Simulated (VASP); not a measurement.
# SiO2 (P1) in VASP: a series of runs

SiO2 is run at these levels: PBE; tasks: single point.

Program: VASP 6.6.1. These are calculated values, not measurements. Logs are shortened: lines on timing, memory, paths and dates and some standing lists are left out, and cuts for length are marked.

## (1) The cell of the first run

The typed cell holds 24 atoms: a = 7.202 Å, b = 7.202 Å, c = 7.476 Å, α = 90.00°, β = 90.00°, γ = 90.00°.

## (2) Single point, PBE

Contents of INCAR:

```
SYSTEM = SiO2
PREC = Accurate
ENCUT = 520
EDIFF = 1E-6
ISMEAR = -1
SIGMA = 0.1293
LREAL = .False.
LASPH = .True.
NELM = 120
ALGO = Normal
ISIF = 2
LWAVE = .False.
LCHARG = .False.
GGA = PE
NBANDS = 82
GGA_COMPAT = .False.
```

Contents of KPOINTS:

```
Automatic mesh
0
Gamma
  2 2 2
  0.5 0.5 0.5
```

Contents of POSCAR:

```
SiO2
1.0
    5.0928874854     -5.0928874854      0.0000000000
   -5.0928874854     -5.0928874854      0.0000000000
    0.0000000000      0.0000000000     -7.4758814772
Si O
8 16
Direct
   -0.0548817347      0.4240395073      0.4836556078
    0.4565516137      0.4641908950      0.0160010562
    0.4871169856     -0.0119317382      0.4960085324
   -0.0488616724     -0.0814964009     -0.0135032906
    0.7146412542      0.2100913289      0.2153812905
    0.2046928197      0.2160928360      0.7540706761
    0.2181283217      0.7146900477      0.2588267358
    0.6851138004      0.6943460876      0.7254555890
    0.8007493807      0.0157866240      0.1343674325
    0.3499928096      0.0907915208      0.6415761158
    0.3805646611      0.5862986388      0.1894262241
    0.7735669620      0.5386416857      0.5938186706
    0.9032180690      0.3103630317      0.3060507322
    0.3135573885      0.3396390564      0.9130828279
    0.3089067851      0.8950895760      0.3569815825
    0.8409388608      0.7752941747      0.8370023012
    0.6271156606      0.3345963375      0.0751960825
    0.0314219587      0.2962884031      0.6517149870
    0.0577734146      0.7455455301      0.0941702998
    0.5720898033      0.8070995112      0.5616024027
    0.6144197195      0.1471498246      0.4118834694
    0.0966960298      0.0323661185      0.8540299922
    0.1209454365      0.5997078295      0.4164795830
    0.5758828383      0.6142924832      0.9009490079
```

Potentials or basis: VASP PAW PBE potentials, release 64 (Si, O).

On the command line:

```bash
cat potpaw_PBE.64/Si/POTCAR potpaw_PBE.64/O/POTCAR > POTCAR
mpirun -np 1 vasp_std > vasp.out
```

OUTCAR:

```text
SYSTEM = SiO2
   PREC = Accurate
   ENCUT = 520
   EDIFF = 1E-6
   ISMEAR = -1
   LREAL = .False.
   LASPH = .True.
   NELM = 120
   ISIF = 2
   GGA = PE

 ion  position               nearest neighbor table
   1  0.945  0.424  0.484-  13 1.59  18 1.68  12 1.70  23 1.86   5 3.03   6 3.13
   2  0.457  0.464  0.016-  14 1.57  17 1.61  24 1.63  11 1.66   5 3.00   7 3.08
   3  0.487  0.988  0.496-  20 1.52  21 1.60  10 1.65  15 1.78   8 3.07   5 3.11
   4  0.951  0.919  0.986-  22 1.66  19 1.67   9 1.70  16 1.72
   5  0.715  0.210  0.215-  17 1.52   9 1.65  13 1.68  21 1.70   2 3.00   1 3.03   3 3.11
   6  0.205  0.216  0.754-  18 1.57  10 1.62  14 1.68  22 1.71   1 3.13
   7  0.218  0.715  0.259-  11 1.58  23 1.60  15 1.63  19 1.70   2 3.08
   8  0.685  0.694  0.725-  16 1.51  12 1.62  24 1.63  20 1.68   3 3.07
   9  0.801  0.016  0.134-   5 1.65   4 1.70
  10  0.350  0.091  0.642-   6 1.62   3 1.65
  11  0.381  0.586  0.189-   7 1.58   2 1.66
  12  0.774  0.539  0.594-   8 1.62   1 1.70
  13  0.903  0.310  0.306-   1 1.59   5 1.68
  14  0.314  0.340  0.913-   2 1.57   6 1.68
[... 8 lines left out ...]
  23  0.121  0.600  0.416-   7 1.60   1 1.86
  24  0.576  0.614  0.901-   2 1.63   8 1.63

  LATTYP: Found a simple tetragonal cell.
 ALAT       =     7.2024305535
 C/A-ratio  =     1.0379664784

  Lattice vectors:

 A1 = (   5.0928874854,  -5.0928874854,   0.0000000000)
 A2 = (  -5.0928874854,  -5.0928874854,   0.0000000000)
 A3 = (   0.0000000000,   0.0000000000,  -7.4758814772)

Analysis of symmetry for initial positions (statically):
=====================================================================
 Subroutine PRICEL returns:
 Original cell was already a primitive cell.

 Routine SETGRP: Setting up the symmetry group for a
 simple tetragonal supercell.

 Subroutine GETGRP returns: Found  1 space group operations
 (whereof  1 operations were pure point group operations)
 out of a pool of 16 trial point group operations.

The static configuration has the point symmetry C_1 .

Analysis of symmetry for dynamics (positions and initial velocities):
=====================================================================
 Subroutine PRICEL returns:
 Original cell was already a primitive cell.

 Routine SETGRP: Setting up the symmetry group for a
 simple tetragonal supercell.

 Subroutine GETGRP returns: Found  1 space group operations
 (whereof  1 operations were pure point group operations)
 out of a pool of 16 trial point group operations.

The dynamic configuration has the point symmetry C_1 .

 Subroutine INISYM returns: Found  1 space group operations
 (whereof  1 operations are pure point group operations),
 and found     1 'primitive' translations

----------------------------------------------------------------------------------------

                                     Primitive cell

  volume of cell :     387.8114

  direct lattice vectors                    reciprocal lattice vectors
     5.092887485 -5.092887485  0.000000000     0.098176133 -0.098176133  0.000000000
    -5.092887485 -5.092887485  0.000000000    -0.098176133 -0.098176133  0.000000000
     0.000000000  0.000000000 -7.475881477     0.000000000  0.000000000 -0.133763490

  length of vectors
     7.202430553  7.202430553  7.475881477     0.138842019  0.138842019  0.133763490

  position of ions in fractional coordinates (direct lattice)
     0.945118265  0.424039507  0.483655608
     0.456551614  0.464190895  0.016001056
     0.487116986  0.988068262  0.496008532
     0.951138328  0.918503599  0.986496709
     0.714641254  0.210091329  0.215381290
     0.204692820  0.216092836  0.754070676
[... 16 lines left out ...]
     0.120945437  0.599707829  0.416479583
     0.575882838  0.614292483  0.900949008

  ion indices of the primitive-cell ions
   primitive index   ion index
                 1           1
                 2           2
                 3           3
                 4           4
                 5           5
                 6           6
[... 16 lines left out ...]
                23          23
                24          24

----------------------------------------------------------------------------------------

 KPOINTS: Automatic mesh

Automatic generation of k-mesh.
 Grid dimensions read from file:
 generate k-points for:    2    2    2

 Generating k-lattice:

  Cartesian coordinates                     Fractional coordinates (reciprocal lattice)
     0.049088067 -0.049088067  0.000000000     0.500000000  0.000000000  0.000000000
    -0.049088067 -0.049088067  0.000000000     0.000000000  0.500000000  0.000000000
     0.000000000  0.000000000 -0.066881745     0.000000000  0.000000000  0.500000000

  Length of vectors
     0.069421010  0.069421010  0.066881745

  Shift w.r.t. Gamma in fractional coordinates (k-lattice)
     0.500000000  0.500000000  0.500000000

 Subroutine IBZKPT returns following result:
 ===========================================

 Found      4 irreducible k-points:

 Following reciprocal coordinates:
            Coordinates               Weight
  0.250000  0.250000  0.250000      2.000000
 -0.250000  0.250000  0.250000      2.000000
 -0.250000 -0.250000  0.250000      2.000000
  0.250000 -0.250000  0.250000      2.000000
   k-points           NKPTS =      4   k-points in BZ     NKDIM =      4   number of bands    NBANDS=     82
   number of dos      NEDOS =    301   number of ions     NIONS =     24
   total plane-waves  NPLWV = 163296
   dimension x,y,z NGX =    54 NGY =   54 NGZ =   56
   dimension x,y,z NGXF=   108 NGYF=  108 NGZF=  112
   ions per type =               8  16
   NGX,Y,Z   is equivalent  to a cutoff of  12.46, 12.46, 12.45 a.u.
   NGXF,Y,Z  is equivalent  to a cutoff of  24.93, 24.93, 24.91 a.u.
 SYSTEM =  SiO2
   PREC   = accura    normal or accurate (medium, high low for compatibility)
   ISTART =      0    job   : 0-new  1-cont  2-samecut
   ICHARG =      2    charge: 1-file 2-atom 10-const
   ISPIN  =      1    spin polarized calculation?
   LNONCOLLINEAR =      F non collinear calculations
   LSORBIT =      F    spin-orbit coupling
   LASPH  =      T    aspherical Exc in radial PAW
   ENCUT  =  520.0 eV  38.22 Ry    6.18 a.u.  13.39 13.39 13.90*2*pi/ulx,y,z
   NELM   =    120;   NELMIN=  2; NELMDL= -5     # of ELM steps
   EDIFF  = 0.1E-05   stopping-criterion for ELM
   LREAL  =      F    real-space projection
   EDIFFG = 0.1E-04   stopping-criterion for IOM
   NSW    =      0    number of steps for IOM
   IBRION =     -1    ionic relax: 0-MD 1-quasi-New 2-CG
   NFREE  =      0    steps in history (QN), initial steepest desc. (CG)
   ISIF   =      2    stress and relaxation
   ISYM   =      2    0-nonsym 1-usesym 2-fastsym
   POTIM  = 0.5000    time-step for ionic-motion
   TEBEG  =    0.0;   TEEND  =   0.0 temperature during run
   PSTRESS=    0.0 pullay stress
   NELECT =     128.0000    total number of electrons
   NUPDOWN=      -1.0000    fix difference up-down
   EMIN   =  10.00;   EMAX   =-10.00  energy-range for DOS
   EFERMI =   0.00;   METHOD = LEGACY
   ISMEAR =    -1;   SIGMA  =   0.13  broadening in eV -4-tet -1-fermi 0-gaus
   EFERMI_NEDOS =   21; number of points for ismear=-14 and -15
   IALGO  =     38    algorithm
   IMIX   =      4    mixing-type and parameters
     AMIX     =   0.40;   BMIX     =  1.00
     AMIX_MAG =   1.60;   BMIX_MAG =  1.00
  volume/ion in A,a.u.               =      16.16       109.05
  Fermi-wavevector in a.u.,A,eV,Ry     =   1.131370  2.137979 17.415429  1.279998
  Thomas-Fermi vector in A             =   2.268069
   LORBIT       =      0    0 simple, 1 ext, 2 COOP (PROOUT), +10 PAW based schemes
   GGA     = PE    functional components
   LHFCALC =     F    Hartree Fock is set to
   AEXX    =    0.0000 exact exchange contribution
   IVDW    =     0    specifies the selected vdW correction
   LEPSILON=     F    determine dielectric tensor
   LRPA    =     F    only Hartree local field effects (RPA)
 non-spin polarized calculation
  energy-cutoff  :      520.00
  volume of cell :      387.81
 maximum number of plane-waves:     10456
 NGX is ok and might be reduce to    54
   NGX = 27   NGY = 27   NGZ = 27

 number of electron     128.0000008 magnetization

 Free energy of the ion-electron system (eV)
  ---------------------------------------------------
  ext. energy  EPLUGINS =         0.00000000
  ---------------------------------------------------
  free energy    TOTEN  =      -184.94968034 eV

  energy without entropy =     -184.94968031  energy(sigma->0) =     -184.94968033

 E-fermi :   2.4424     XC(G=0):  -7.8381

 val. band max:       -0.1017353242   @ k =   0.2500  -0.2500   0.2500
 cond. band min:       4.9766283539   @ k =  -0.2500  -0.2500   0.2500
 fundamental gap:      5.0783636782
 Fermi energy:         2.4423938158

 k-point     1 :       0.2500    0.2500    0.2500
  band No.  band energies     occupation
      1     -20.3364      2.00000
      2     -19.7147      2.00000
      3     -19.4907      2.00000
      4     -19.2233      2.00000
      5     -18.9749      2.00000
      6     -18.8188      2.00000
[... 68 lines left out ...]
     75       8.1744      0.00000
     76       8.3139      0.00000

 k-point     2 :      -0.2500    0.2500    0.2500
  band No.  band energies     occupation
      1     -20.3432      2.00000
      2     -19.6322      2.00000
      3     -19.4831      2.00000
      4     -19.4026      2.00000
      5     -18.9093      2.00000
      6     -18.7218      2.00000
[... 68 lines left out ...]
     75       8.2731      0.00000
     76       8.3592      0.00000

 k-point     3 :      -0.2500   -0.2500    0.2500
  band No.  band energies     occupation
      1     -20.3377      2.00000
      2     -19.7220      2.00000
      3     -19.4510      2.00000
      4     -19.2641      2.00000
      5     -18.9779      2.00000
      6     -18.7569      2.00000
[... 68 lines left out ...]
     75       8.2398      0.00000
     76       8.3196      0.00000

 k-point     4 :       0.2500   -0.2500    0.2500
  band No.  band energies     occupation
      1     -20.3285      2.00000
      2     -19.7492      2.00000
      3     -19.5167      2.00000
      4     -19.0887      2.00000
      5     -19.0023      2.00000
      6     -18.8506      2.00000
[... 68 lines left out ...]
     75       8.1687      0.00000
     76       8.4269      0.00000
 [bands above 76 left out]

------------------------ aborting loop because EDIFF is reached ----------------------------------------

  FORCE on cell =-STRESS in cart. coord.  units (eV):
  Direction    XX          YY          ZZ          XY          YZ          ZX
  --------------------------------------------------------------------------------------
  -------------------------------------------------------------------------------------
  Total        7.6363517     -5.4637892     -9.5882058      0.3724075     -0.0471804     -8.5121586
  in kB       31.5482984    -22.5727228    -39.6120541      1.5385387     -0.1949179    -35.1665467
  external PRESSURE =     -10.2121595 kB  Pullay stress =       0.0000000 kB

 VOLUME and BASIS-vectors are now :
 -----------------------------------------------------------------------------
  energy-cutoff  :      520.00
  volume of cell :      387.81
      direct lattice vectors                 reciprocal lattice vectors
     5.092887485 -5.092887485  0.000000000     0.098176133 -0.098176133  0.000000000
    -5.092887485 -5.092887485  0.000000000    -0.098176133 -0.098176133  0.000000000
     0.000000000  0.000000000 -7.475881477     0.000000000  0.000000000 -0.133763490

 POSITION                                       TOTAL-FORCE (eV/Angst)
 -----------------------------------------------------------------------------------
      2.65380     -6.97297     -3.61575        -1.766116     -4.316133     -1.795508
     -0.03891     -4.68924     -0.11962        -1.882501     -2.819748     -0.634301
     -2.55129     -7.51295     -3.70810        -5.353474      3.317515      2.153630
      0.16621     -9.52188     -7.37493         1.460178      1.382892      1.053881
      2.56962     -4.70956     -1.61017         4.872408     -0.180587     -4.331960
     -0.05806     -2.14301     -5.63734         2.748566      1.948654     -2.373043
[... 16 lines left out ...]
     -2.43828     -3.67021     -3.11355        -0.077128      4.570007     -2.190462
     -0.19562     -6.06143     -6.73539        -1.309531      1.757478      1.384147
 -----------------------------------------------------------------------------------
    total drift:                                0.000434     -0.000733      0.000979

  FREE ENERGIE OF THE ION-ELECTRON SYSTEM (eV)
  ---------------------------------------------------
  free  energy   TOTEN  =      -184.9496803429 eV

  energy  without entropy=     -184.9496803103  energy(sigma->0) =     -184.94968033
```

Run time: 4.9 min. Hardware: 1 thread of Oxide Virtual Turin-like, shared host; peak memory 0.37 GiB.

What came out:

```
Free energy            : -184.9497 eV
Pressure               : -1.0 GPa
Largest force          : 6.656 eV/Å
Band gap on the k mesh : 5.08 eV (least direct gap 5.09 eV)
```

Forces in eV/Å, atoms in the order of the input:
```
Si  -1.766 -4.316 -1.796
Si  -1.883 -2.820 -0.634
Si  -5.353  3.318  2.154
Si   1.460  1.383  1.054
Si   4.872 -0.181 -4.332
Si   2.749  1.949 -2.373
Si  -2.233  0.449 -0.561
Si   0.141  2.818  2.048
O    0.635 -0.459  1.750
O    0.031 -1.443  0.082
O    2.978  0.395  2.273
O    2.519  0.466  1.698
O   -0.612  0.629  0.619
O   -0.711  2.415  2.035
O   -0.020 -2.158  0.117
O   -0.473 -6.044 -2.385
O   -1.168  0.483  0.964
O   -1.775 -0.904  2.059
O   -0.184 -1.823 -0.981
O    3.503  0.162 -3.166
O   -0.270 -0.614  2.044
O   -1.054 -0.033 -1.864
O   -0.077  4.570 -2.190
O   -1.310  1.757  1.384
```

Caveat: the stress differs along the axes, from -4 to 3 GPa; the atoms stand as in a frame of molecular dynamics; a shifted mesh leaves out Γ, where band edges can lie; forces of over 1 eV/Å act on the atoms, so gaps and moduli don't describe the material at rest. A k mesh can miss the band edges.

## (3) Single point, PBE

Contents of INCAR:

```
SYSTEM = SiO2
ALGO = Normal
EDIFF = 1E-6
ENCUT = 520
GGA = PE
GGA_COMPAT = .False.
ISIF = 2
ISMEAR = -1
LASPH = .True.
LCHARG = .False.
LREAL = .False.
LWAVE = .False.
NBANDS = 82
NELM = 120
PREC = Accurate
SIGMA = 0.1293
```

KPOINTS is that of step 2.

Contents of POSCAR:

```
SiO2
1.0
    5.0928874854     -5.0928874854      0.0000000000
   -5.0928874854     -5.0928874854      0.0000000000
    0.0000000000      0.0000000000     -7.4758814772
Si O
8 16
Direct
   -0.0527223507      0.4038968082      0.5315576514
    0.4476209236      0.4523854113      0.0114929591
    0.4661495089     -0.0548404026      0.4705684555
   -0.0853960550     -0.1172133690      0.0144065954
    0.7109727066      0.2124341060      0.2159160769
    0.2055840627      0.1373653948      0.8040467226
    0.2000111927      0.6660456391      0.2786948946
    0.6605717306      0.6441853486      0.7302611761
    0.8072472663      0.0454609493      0.1094175988
    0.3411733530      0.0337322394      0.6512985813
    0.3556963521      0.5488600540      0.1897364216
    0.7575197785      0.4539130320      0.6316766811
    0.8756488363      0.2924494217      0.3431596672
    0.2668513695      0.3000822234      0.9561639014
    0.2944627197      0.8429643326      0.3830569022
    0.7969740175      0.7072243419      0.9036139779
    0.6567340256      0.3582296890      0.0565518596
    0.0836639335      0.2910072143      0.6715229522
    0.0500657045      0.7831162600      0.1605759807
    0.6025396219      0.7847721968      0.5407572354
    0.5634203599      0.1079816708      0.3561459619
    0.0524216372     -0.0223131770      0.8417729761
    0.0706357643      0.5699020464      0.4474701760
    0.4730533527      0.6028852019      0.8623808469
```

Potentials or basis: VASP PAW PBE potentials, release 64 (Si, O).

On the command line:

```bash
cat potpaw_PBE.64/Si/POTCAR potpaw_PBE.64/O/POTCAR > POTCAR
mpirun -np 1 vasp_std > vasp.out
```

Run time: 5.5 min. Hardware: 1 thread of Oxide Virtual Turin-like, shared host; peak memory 0.39 GiB.

It converged, with:

* Free energy: -185.1676 eV
* Pressure: -5.4 GPa
* Largest force: 5.665 eV/Å
* Band gap on the k mesh: 4.60 eV (least direct gap 4.62 eV)

Forces in eV/Å, atoms in the order of the input:
```
Si   2.982  0.055  1.117
Si   0.724  3.396 -1.026
Si  -2.674  0.620 -3.002
Si   2.799 -0.535  3.079
Si   1.408 -0.394 -2.171
Si  -2.049 -0.772  3.855
Si  -4.151  0.617 -3.806
Si  -0.075 -0.504  0.835
O    0.212  0.970  0.725
O    0.594 -1.620 -0.706
O    2.238 -0.031  1.186
O   -3.419 -0.249 -1.793
O   -0.377 -0.318 -0.812
O    2.249 -1.177 -0.103
O    0.428  0.722  1.581
O   -1.174 -1.891  0.473
O   -1.968  1.525 -0.525
O   -0.294  0.500  0.525
O   -0.029  0.791  1.250
O    3.006  0.016 -3.310
O   -0.570 -0.487  1.010
O   -0.115  1.665 -3.031
O    0.313 -1.533  1.544
O   -0.060 -1.369  3.104
```

Stress tensor (GPa, compression positive):
```
-2.63  0.14  0.20
 0.14 -4.89  0.60
 0.20  0.60 -8.74
```

Levels at points of the mesh, in eV from the valence-band top:
| k point | band 60 | band 61 | band 62 | band 63 | band 64 | band 65 | band 66 | band 67 | band 68 | band 69 |
| --- | --- | --- | --- | --- | --- | --- | --- | --- | --- | --- |
| (0.25, 0.25, 0.25) | -0.92 | -0.88 | -0.45 | -0.17 | 0.00 | 4.62 | 5.54 | 6.08 | 6.48 | 6.86 |

Caveat: the stress differs along the axes, from -9 to -3 GPa; the atoms stand as in a frame of molecular dynamics; a shifted mesh leaves out Γ, where band edges can lie; forces of over 1 eV/Å act on the atoms, so gaps and moduli don't describe the material at rest.
